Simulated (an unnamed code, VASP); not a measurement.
**ScAlC2N2: VASP beside the unnamed code**

```
Sc Al C N
1.0
     0.00000   -3.05603    0.00000
    -3.85599    1.52801    0.00713
     1.94044    0.00000  -10.84651
Sc Al C N
2 2 4 4
Direct
  0.00000 0.00000 0.00000
  0.00000 0.00000 0.50000
  0.50000 0.00000 0.75000
  0.50000 0.00000 0.25000
  0.31845 0.63690 0.87782
  0.31845 0.63690 0.37782
  0.68155 0.36310 0.62218
  0.68155 0.36310 0.12218
  0.15107 0.30214 0.83749
  0.15107 0.30214 0.33749
  0.84893 0.69786 0.66251
  0.84893 0.69786 0.16251
```

Alike in both runs: task single point; functional PBE; k mesh 8 × 8 × 2; occupations gaussian, width 0.2 eV; no spin polarisation.

|  | VASP | unnamed code |
| --- | --- | --- |
| version | VASP 6.6.1 | unnamed code |
| potentials or method | VASP PAW PBE potentials, release 64 (Sc_sv, Al, C, N) | scalar-relativistic, plane waves, PAW |
| plane-wave cutoff (eV) | 520 | 420 |
| valence electrons in the cell | 64 | 64 |

The unnamed code gave:

| Quantity | Value |
| --- | --- |
| gap on the k mesh at the Fermi level (eV) | none |
| pressure (GPa) | 0.0 |
| traceless stress, the component that is largest in VASP (GPa) | 0.02 |
| rms of the force components (eV/Å) | 0.007 |

Task: Estimate VASP's values.

Result: gap on the k mesh at the Fermi level (eV): none; pressure (GPa): 0.4; traceless stress, the component that is largest in VASP (GPa): -0.32; rms of the force components (eV/Å): 0.049.

Atom by atom the forces differ by 0.048 eV/Å (rms over components). A gap of «none» marks a metal or a gap that the smearing closes.

Cost of the runs:

|  | VASP | unnamed code |
| --- | --- | --- |
| wall time | not given | 12 s |
| run on | 1 core | 1 thread |
| processor | Intel Xeon 6975P-C (Granite Rapids) | Intel Xeon Platinum 8488C (Sapphire Rapids) |
| launch command | `mpirun -np 1 vasp_std > vasp.out` | `dft run input.yaml --threads 1 --pin off --max-ram 2560MiB --backend cpu --events-out ev --progress --plain --runs-dir out` |

Each run was timed once on a host shared with other jobs, which can slow it. A time includes anything else that the run computed. The unnamed code was a development build.
